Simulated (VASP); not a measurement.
# CmF2 (R-3m) in VASP: relaxation of shape and atoms at fixed volume with PBEsol

Aim: the relaxation of shape and atoms at fixed volume of CmF2 with PBEsol.

Everything below comes from runs of VASP 6.6.1. Logs are shortened: lines on timing, memory, paths and dates and some standing lists are left out, and cuts for length are marked.

### Step 1. The cell of the first run

Symmetry: R-3m, No. 166, trigonal system. The conventional cell has a = 4.010 Å, b = 4.010 Å, c = 11.141 Å, α = 90.00°, β = 90.00°, γ = 120.00°. Cm (site symmetry -3m) has 8 F at 2.41 to 3.04 Å within 3.2 Å. F (site symmetry 3m) has 4 Cm at 2.41 to 3.04 Å and 6 F at 2.67 to 3.32 Å within 3.4 Å.

### Step 2. Relaxation of shape and atoms at fixed volume, PBEsol, collinear spin (17.24 Å³/atom)

INCAR reads:

```
SYSTEM = CmF2
  PREC = Accurate
  ENCUT = 600
  EDIFF = 1E-7
  ISMEAR = 0
  SIGMA = 0.05
  LREAL = .False.
  LASPH = .True.
  NELM = 200
  ALGO = Normal
  ISIF = 4
  LWAVE = .False.
  LCHARG = .False.
  ISPIN = 2
  MAGMOM = 6.69 0 0
  LORBIT = 11
  LMAXMIX = 6
  GGA = PS
  IBRION = 2
  NSW = 60
  EDIFFG = -0.04
  GGA_COMPAT = .False.
  NELMIN = 4
```

KPOINTS reads:

```
Automatic mesh
0
Gamma
  6 6 6
  0 0 0
```

POSCAR reads:

```
CmF2
1.0
    2.0051197194      1.1576564098      3.7135981042
   -2.0051197194      1.1576564098      3.7135981042
    0.0000000000     -2.3153128195      3.7135981042
Cm F
1 2
Direct
    0.0000000000      0.0000000000      0.0000000000
    0.2732248583      0.2732248583      0.2732248583
    0.7267751417      0.7267751417      0.7267751417
```

Potentials or basis: VASP PAW PBE potentials, release 64 (Cm, F).

Started as:

```console
$ cat potpaw_PBE.64/Cm/POTCAR potpaw_PBE.64/F/POTCAR > POTCAR
$ mpirun -np 1 vasp_std > vasp.out
```

OUTCAR:

```text
SYSTEM = CmF2
   PREC = Accurate
   ENCUT = 600
   EDIFF = 1E-7
   ISMEAR = 0
   LREAL = .False.
   LASPH = .True.
   NELM = 200
   ISIF = 4
   ISPIN = 2
   LORBIT = 11
   GGA = PS
   IBRION = 2
   NSW = 60
   EDIFFG = -0.04
   NELMIN = 4

 ion  position               nearest neighbor table
   1  0.000  0.000  0.000-   3 2.41   3 2.41   2 2.41   2 2.41   3 2.41   2 2.41
   2  0.273  0.273  0.273-   1 2.41   1 2.41   1 2.41
   3  0.727  0.727  0.727-   1 2.41   1 2.41   1 2.41

  LATTYP: Found a trigonal (rhomboedric) cell.
 ALAT       =     4.3762408905
 COS(alpha) =     0.5801364511

  Lattice vectors:

 A1 = (   2.0051197194,   1.1576564098,   3.7135981042)
 A2 = (  -2.0051197194,   1.1576564098,   3.7135981042)
 A3 = (   0.0000000000,  -2.3153128195,   3.7135981042)

Analysis of symmetry for initial positions (statically):
=====================================================================
 Subroutine PRICEL returns:
 Original cell was already a primitive cell.

 Routine SETGRP: Setting up the symmetry group for a
 trigonal (rhombohedral) supercell.

 Subroutine GETGRP returns: Found 12 space group operations
 (whereof 12 operations were pure point group operations)
 out of a pool of 12 trial point group operations.

The static configuration has the point symmetry D_3d.

Analysis of symmetry for dynamics (positions and initial velocities):
=====================================================================
 Subroutine PRICEL returns:
 Original cell was already a primitive cell.

 Routine SETGRP: Setting up the symmetry group for a
 trigonal (rhombohedral) supercell.

 Subroutine GETGRP returns: Found 12 space group operations
 (whereof 12 operations were pure point group operations)
 out of a pool of 12 trial point group operations.

The dynamic configuration has the point symmetry D_3d.

Analysis of structural, dynamic, and magnetic symmetry:
=====================================================================
 Subroutine PRICEL returns:
 Original cell was already a primitive cell.

 Routine SETGRP: Setting up the symmetry group for a
 trigonal (rhombohedral) supercell.

 Subroutine GETGRP returns: Found 12 space group operations
 (whereof 12 operations were pure point group operations)
 out of a pool of 12 trial point group operations.

The overall configuration has the point symmetry D_3d.

 Subroutine INISYM returns: Found 12 space group operations
 (whereof 12 operations are pure point group operations),
 and found     1 'primitive' translations

----------------------------------------------------------------------------------------

                                     Primitive cell

  volume of cell :      51.7209

  direct lattice vectors                    reciprocal lattice vectors
     2.005119719  1.157656410  3.713598104     0.249361669  0.143969027  0.089760207
    -2.005119719  1.157656410  3.713598104    -0.249361669  0.143969027  0.089760207
     0.000000000 -2.315312819  3.713598104     0.000000000 -0.287938054  0.089760207

  length of vectors
     4.376240891  4.376240891  4.376240890     0.301604405  0.301604405  0.301604405

  position of ions in fractional coordinates (direct lattice)
     0.000000000  0.000000000  0.000000000
     0.273224858  0.273224858  0.273224858
     0.726775142  0.726775142  0.726775142

  ion indices of the primitive-cell ions
   primitive index   ion index
                 1           1
                 2           2
                 3           3

----------------------------------------------------------------------------------------

 KPOINTS: Automatic mesh

Automatic generation of k-mesh.
 Grid dimensions read from file:
 generate k-points for:    6    6    6

 Generating k-lattice:

  Cartesian coordinates                     Fractional coordinates (reciprocal lattice)
     0.041560278  0.023994838  0.014960034     0.166666667  0.000000000  0.000000000
    -0.041560278  0.023994838  0.014960034     0.000000000  0.166666667  0.000000000
     0.000000000 -0.047989676  0.014960034     0.000000000  0.000000000  0.166666667

  Length of vectors
     0.050267401  0.050267401  0.050267401

  Shift w.r.t. Gamma in fractional coordinates (k-lattice)
     0.000000000  0.000000000  0.000000000

 Subroutine IBZKPT returns following result:
 ===========================================

 Found     32 irreducible k-points:

 Following reciprocal coordinates:
            Coordinates               Weight
  0.000000  0.000000  0.000000      1.000000
  0.166667 -0.000000  0.000000      6.000000
  0.333333 -0.000000 -0.000000      6.000000
  0.500000  0.000000 -0.000000      3.000000
  0.166667  0.166667  0.000000      6.000000
  0.333333  0.166667 -0.000000     12.000000
[... 16 lines left out ...]
  0.500000  0.500000  0.166667      6.000000
 -0.333333  0.500000  0.166667     12.000000
 [... further k-points ...]
   k-points           NKPTS =     32   k-points in BZ     NKDIM =     32   number of bands    NBANDS=     23
   number of dos      NEDOS =    301   number of ions     NIONS =      3
   total plane-waves  NPLWV =  46656
   dimension x,y,z NGX =    36 NGY =   36 NGZ =   36
   dimension x,y,z NGXF=    72 NGYF=   72 NGZF=   72
   ions per type =               1   2
   NGX,Y,Z   is equivalent  to a cutoff of  13.68, 13.68, 13.68 a.u.
   NGXF,Y,Z  is equivalent  to a cutoff of  27.35, 27.35, 27.35 a.u.
 SYSTEM =  CmF2
   PREC   = accura    normal or accurate (medium, high low for compatibility)
   ISTART =      0    job   : 0-new  1-cont  2-samecut
   ICHARG =      2    charge: 1-file 2-atom 10-const
   ISPIN  =      2    spin polarized calculation?
   LNONCOLLINEAR =      F non collinear calculations
   LSORBIT =      F    spin-orbit coupling
   LASPH  =      T    aspherical Exc in radial PAW
   ENCUT  =  600.0 eV  44.10 Ry    6.64 a.u.   8.74  8.74  8.74*2*pi/ulx,y,z
   NELM   =    200;   NELMIN=  4; NELMDL= -5     # of ELM steps
   EDIFF  = 0.1E-06   stopping-criterion for ELM
   LREAL  =      F    real-space projection
   EDIFFG = -.4E-01   stopping-criterion for IOM
   NSW    =     60    number of steps for IOM
   IBRION =      2    ionic relax: 0-MD 1-quasi-New 2-CG
   NFREE  =      1    steps in history (QN), initial steepest desc. (CG)
   ISIF   =      4    stress and relaxation
   ISYM   =      2    0-nonsym 1-usesym 2-fastsym
   POTIM  = 0.5000    time-step for ionic-motion
   TEBEG  =    0.0;   TEEND  =   0.0 temperature during run
   PSTRESS=    0.0 pullay stress
   NELECT =      32.0000    total number of electrons
   NUPDOWN=      -1.0000    fix difference up-down
   EMIN   =  10.00;   EMAX   =-10.00  energy-range for DOS
[... 5 lines left out ...]
     AMIX     =   0.40;   BMIX     =  1.00
     AMIX_MAG =   1.60;   BMIX_MAG =  1.00
  volume/ion in A,a.u.               =      17.24       116.34
  Fermi-wavevector in a.u.,A,eV,Ry     =   1.394985  2.636139 26.476697  1.945982
  Thomas-Fermi vector in A             =   2.518481
   LORBIT       =     11    0 simple, 1 ext, 2 COOP (PROOUT), +10 PAW based schemes
   GGA     = PS    functional components
   LHFCALC =     F    Hartree Fock is set to
   AEXX    =    0.0000 exact exchange contribution
   IVDW    =     0    specifies the selected vdW correction
   LEPSILON=     F    determine dielectric tensor
   LRPA    =     F    only Hartree local field effects (RPA)
 conjugate gradient relaxation of ions
 spin polarized calculation
 Gauss-broadening in eV      SIGMA  =   0.05
  energy-cutoff  :      600.00
  volume of cell :       51.72
 maximum number of plane-waves:      1742
   NGX = 17   NGY = 17   NGZ = 17

--------------------------------------- Ionic step        1  -------------------------------------------

 number of electron      32.0000000 magnetization       6.5305776

 Free energy of the ion-electron system (eV)
  ---------------------------------------------------
  ext. energy  EPLUGINS =         0.00000000
  ---------------------------------------------------
  free energy    TOTEN  =       -31.19756411 eV

  energy without entropy =      -31.19625003  energy(sigma->0) =      -31.19690707

------------------------ aborting loop because EDIFF is reached ----------------------------------------

  FORCE on cell =-STRESS in cart. coord.  units (eV):
  Direction    XX          YY          ZZ          XY          YZ          ZX
  --------------------------------------------------------------------------------------
  -------------------------------------------------------------------------------------
  Total        0.3538030      0.3538030     -0.7355803      0.0000000     -0.0000000     -0.0000000
  in kB       10.9598833     10.9598833    -22.7863378      0.0000000     -0.0000000     -0.0000000
  external PRESSURE =      -0.2888571 kB  Pullay stress =       0.0000000 kB
[... 92 lines left out ...]
  FREE ENERGIE OF THE ION-ELECTRON SYSTEM (eV)
  ---------------------------------------------------
  free  energy   TOTEN  =       -31.2258991510 eV

  energy  without entropy=      -31.2248386640  energy(sigma->0) =      -31.22536891

[... ionic steps 4 to 11 ...]

--------------------------------------- Ionic step       12  -------------------------------------------

 number of electron      32.0000007 magnetization       6.2765627

------------------------ aborting loop because EDIFF is reached ----------------------------------------

  FORCE on cell =-STRESS in cart. coord.  units (eV):
  Direction    XX          YY          ZZ          XY          YZ          ZX
  --------------------------------------------------------------------------------------
  -------------------------------------------------------------------------------------
  Total       -2.2633680     -2.2633680     -2.5559268      0.0000000      0.0000000      0.0000000
  in kB      -70.1131717    -70.1131717    -79.1758706      0.0000000      0.0000000      0.0000000
  external PRESSURE =     -73.1340714 kB  Pullay stress =       0.0000000 kB
[... 59 lines left out ...]
  energy  without entropy=      -31.2808448346  energy(sigma->0) =      -31.28164347

--------------------------------------- Ionic step       14  -------------------------------------------

 number of electron      32.0000006 magnetization       6.2765149

 Free energy of the ion-electron system (eV)
  ---------------------------------------------------
  ext. energy  EPLUGINS =         0.00000000
  ---------------------------------------------------
  free energy    TOTEN  =       -31.29238256 eV

  energy without entropy =      -31.29091583  energy(sigma->0) =      -31.29164920

 E-fermi :   8.1754     XC(G=0): -10.3834

 val. band max:        8.1328204795   @ k =   0.3333  -0.0000  -0.0000
 cond. band min:       8.1958562655   @ k =   0.3333   0.3333   0.1667
 fundamental gap:      0.0630357860
 Fermi energy:         8.1753737508

 spin component 1

 k-point     1 :       0.0000    0.0000    0.0000
  band No.  band energies     occupation
      1     -44.6387      1.00000
      2     -18.3915      1.00000
      3     -17.9252      1.00000
      4     -14.6726      1.00000
      5     -14.6655      1.00000
      6     -14.6655      1.00000
[... 613 lines left out ...]
     22      10.6633      0.00000
     23      11.1125      0.00000

 [... further k-points ...]

 spin component 2

 k-point     1 :       0.0000    0.0000    0.0000
  band No.  band energies     occupation
      1     -41.2223      1.00000
      2     -18.3905      1.00000
      3     -17.9404      1.00000
      4     -12.2227      1.00000
      5     -12.2176      1.00000
      6     -12.2176      1.00000
[... 613 lines left out ...]
     22      11.5927      0.00000
     23      12.0478      0.00000

 [... further k-points ...]

------------------------ aborting loop because EDIFF is reached ----------------------------------------

  FORCE on cell =-STRESS in cart. coord.  units (eV):
  Direction    XX          YY          ZZ          XY          YZ          ZX
  --------------------------------------------------------------------------------------
  -------------------------------------------------------------------------------------
  Total       -2.3314036     -2.3314036     -2.4190794      0.0000000      0.0000000      0.0000000
  in kB      -72.2207352    -72.2207352    -74.9366992      0.0000000      0.0000000      0.0000000
  external PRESSURE =     -73.1260565 kB  Pullay stress =       0.0000000 kB
[... 18 lines left out ...]
  FREE ENERGIE OF THE ION-ELECTRON SYSTEM (eV)
  ---------------------------------------------------
  free  energy   TOTEN  =       -31.2923825560 eV

  energy  without entropy=      -31.2909158350  energy(sigma->0) =      -31.29164920

 reached required accuracy - stopping structural energy minimisation

 total charge

# of ion       s       p       d       f       tot
--------------------------------------------------
    1        2.114   6.283   0.332   7.409  16.138
    2        1.735   4.324   0.000   0.000   6.059
    3        1.735   4.324   0.000   0.000   6.059
--------------------------------------------------
tot          5.583  14.932   0.332   7.409  28.256

 magnetization (x)

# of ion       s       p       d       f       tot
--------------------------------------------------
    1        0.014  -0.132  -0.018   6.401   6.266
    2        0.001  -0.011   0.000   0.000  -0.010
    3        0.001  -0.011   0.000   0.000  -0.010
--------------------------------------------------
tot          0.016  -0.154  -0.018   6.401   6.246
```

Wall time 42 min (1 thread of Intel Xeon 8259CL, shared host); peak memory 0.32 GiB.

What came out:

| Item | Value |
| --- | --- |
| Free energy | -31.2924 eV |
| Energy gained by relaxing | 31.6 meV/atom |
| Ionic steps | 14 |
| Pressure after relaxing | -7.3 GPa |
| Largest force after relaxing | 0.034 eV/Å |
| Net moment | 6.28 μB per cell |
| Site moments | Cm +6.27; F -0.01 μB |
| Valence electrons inside the program's atomic spheres | Cm 16.14; F 6.06 |

Forces on the atoms (eV/Å):
```
Cm   0.000  0.000  0.000
F    0.000  0.000  0.034
F    0.000  0.000 -0.034
```

The path:
```csv
step,energy change (eV),largest force (eV/Å),pressure (GPa),volume (Å³)
1,0.0000,0.0934,-0.03,51.72
2,-0.0121,0.1005,-1.01,51.72
3,-0.0283,0.1190,-2.95,51.72
4,-0.0299,0.1350,-3.65,51.72
5,-0.0300,0.1405,-3.82,51.72
6,-0.0334,0.1337,-4.05,51.72
7,-0.0450,0.1792,-5.16,51.72
8,-0.0749,0.1502,-6.54,51.72
9,-0.0841,0.1813,-7.21,51.72
10,-0.0925,0.0432,-7.24,51.72
11,-0.0938,0.0271,-7.32,51.72
12,-0.0939,0.0107,-7.31,51.72
13,-0.0849,0.1454,-7.01,51.72
14,-0.0948,0.0340,-7.31,51.72
```

Final structure:
```cif
data_structure
_symmetry_space_group_name_H-M 'P 1'
_symmetry_Int_Tables_number 1
_cell_length_a 4.1890
_cell_length_b 4.1890
_cell_length_c 4.1890
_cell_angle_alpha 59.783
_cell_angle_beta 59.783
_cell_angle_gamma 59.783
_cell_volume 51.72
loop_
_atom_site_label
_atom_site_type_symbol
_atom_site_fract_x
_atom_site_fract_y
_atom_site_fract_z
_atom_site_occupancy
Cm1 Cm 0.00000 0.00000 0.00000 1
F1 F 0.24875 0.24875 0.24875 1
F2 F 0.75125 0.75125 0.75125 1
```

Caveat: the magnetic or orbital state may not be the lowest; the PAW data sets were made with another functional, which shifts forces and pressure a little; spin-orbit coupling is left out, which moves the levels of the heavy elements. With open d or f shells a metallic result of PBEsol can be an artefact of self-interaction; +U or a hybrid may open a gap.
